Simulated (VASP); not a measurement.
# Au: single point with LDA

The system is Au.

```
Au
1.0
     0.00000    2.00369    2.00369
     2.00369    0.00000    2.00369
     2.00369    2.00369    0.00000
Au
1
Direct
  0.00000 0.00000 0.00000
```

```json
{
  "Program": "VASP 6.6.1",
  "Task": "single point",
  "Functional": "LDA",
  "Potentials or basis": "VASP PAW LDA potentials, release 64 (Au)",
  "Cutoff": "500 eV",
  "k mesh": "18 × 18 × 18",
  "Occupations": "gaussian, width 0.1 eV",
  "Spin": "no spin polarisation",
  "Dipole correction": "no",
  "Further INCAR settings": "ALGO = Normal; EDIFF = 1e-06; NBANDS = 12"
}
```

```
Pressure               : 7.0 GPa
Band gap on the k mesh : zero (an odd number of electrons rules out a gap without spin polarisation)
```

Levels at points of the mesh, in eV from the Fermi level:
| k point | band 4 | band 5 | band 6 | band 7 | band 8 | band 9 |
| --- | --- | --- | --- | --- | --- | --- |
| (0.00, 0.00, 0.00) | -5.03 | -3.33 | -3.33 | 14.39 | 18.68 | 18.68 |
| (0.50, 0.00, 0.00) | -2.00 | -2.00 | -1.28 | 3.38 | 13.86 | 17.45 |
| (0.50, 0.50, 0.00) | -1.64 | -1.64 | 0.80 | 6.23 | 10.08 | 10.08 |

Wall time 16 s on 1 thread of Intel Xeon 8481C, on a shared host, peak memory 0.16 GiB.

Caveat: the cell stands under pressure; spin-orbit coupling is left out, which moves the levels of the heavy elements.
